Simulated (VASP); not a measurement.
P:

```
P
1.0
     1.63668   -5.42836    0.00000
     1.63668    5.42836    0.00000
     0.00000    0.00000    4.51314
P
4
Cartesian
  1.6367 -4.3877 2.6574
  1.6367 4.3877 1.8557
  1.6367 -1.0407 0.4008
  1.6367 1.0407 4.1123
```

Base run:

```yaml
Program: VASP 6.6.1
Functional: revPBE
Potentials_or_basis: VASP PAW PBE potentials, release 64 (P)
Cutoff: 520 eV
k_mesh: 8 × 8 × 6
Occupations: fermi-dirac, width 0.05 eV
Spin: no spin polarisation
```

Its results: band gap on the k mesh 0.13 eV; pressure 4.5 GPa; largest force 0.457 eV/Å.

Q: The run is repeated on the same cell with these changes: functional from revPBE to PBEsol; dispersion from none to D3(BJ). What comes out?

A: Band gap on the k mesh 0.01 eV; pressure -1.4 GPa; largest force 0.447 eV/Å.

Several settings changed at once.

Caveats: the PAW data sets were made with another functional, which shifts forces and pressure a little; the cell stands under pressure (at least some runs).

A k mesh can miss the band edges.

Wall time of the runs with 4 atoms in the input: PBEsol+D3(BJ) single point, 93 s; revPBE single point, 1.7 min. They ran on one MPI rank of Intel Xeon Platinum 8375C (Ice Lake). The times give a sense of scale, and aren't a controlled comparison. The hosts were shared with other jobs.
